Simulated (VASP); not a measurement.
Input of a VASP 6.6.1 run:

File POSCAR:

```
Sb
1.0
   -1.8959232765      1.8959232765      1.8959232765
    1.8959232765     -1.8959232765      1.8959232765
    1.8959232765      1.8959232765     -1.8959232765
Sb
1
Direct
    0.0000000000      0.0000000000      0.0000000000
```

INCAR.step1

```
SYSTEM = Sb
PREC = Accurate
ENCUT = 440
ISMEAR = -1
SIGMA = 0.05
LREAL = .FALSE.
LASPH = .TRUE.
NELM = 120
NBANDS = 8
GGA = PE
ALGO = Normal
EDIFF = 1E-5
LWAVE = .TRUE.
LCHARG = .FALSE.
GGA_COMPAT = .FALSE.
```

Contents of INCAR.step2:

```
SYSTEM = Sb
PREC = Accurate
ENCUT = 440
EDIFF = 1E-8
ISMEAR = -1
SIGMA = 0.05
LREAL = .FALSE.
LASPH = .TRUE.
NELM = 120
ALGO = Normal
ISIF = 2
LWAVE = .FALSE.
LCHARG = .FALSE.
METAGGA = R2SCAN
LMIXTAU = .TRUE.
LEFG = .TRUE.
NBANDS = 8
ISTART = 1
GGA_COMPAT = .FALSE.
```

File KPOINTS:

```
Automatic mesh
0
G
  17 17 17
  0 0 0
```

Potentials or basis: VASP PAW PBE potentials, release 64 (Sb).

The run is started by

```bash
$ cat potpaw_PBE.64/Sb/POTCAR > POTCAR
$ cp INCAR.step1 INCAR
$ mpirun -np 1 vasp_std > vasp.out
$ cp INCAR.step2 INCAR
$ mpirun -np 1 vasp_std > vasp.out
```

(1) Estimate the pressure.

(2) Estimate the band gap on the k mesh.

Results:

(1) -0.8 GPa.

(2) zero (an odd number of electrons rules out a gap without spin polarisation).

Caveat: the PAW data sets were made with another functional, which shifts forces and pressure a little; spin-orbit coupling is left out, which moves the levels of the heavy elements; an odd number of electrons without spin polarisation forces a metal; a magnetic or distorted state may lie lower.

Timing: the VASP run behind this needed 80 s (wall time) on one MPI rank of Intel Xeon (Emerald Rapids). The host was shared, so the time is rough.
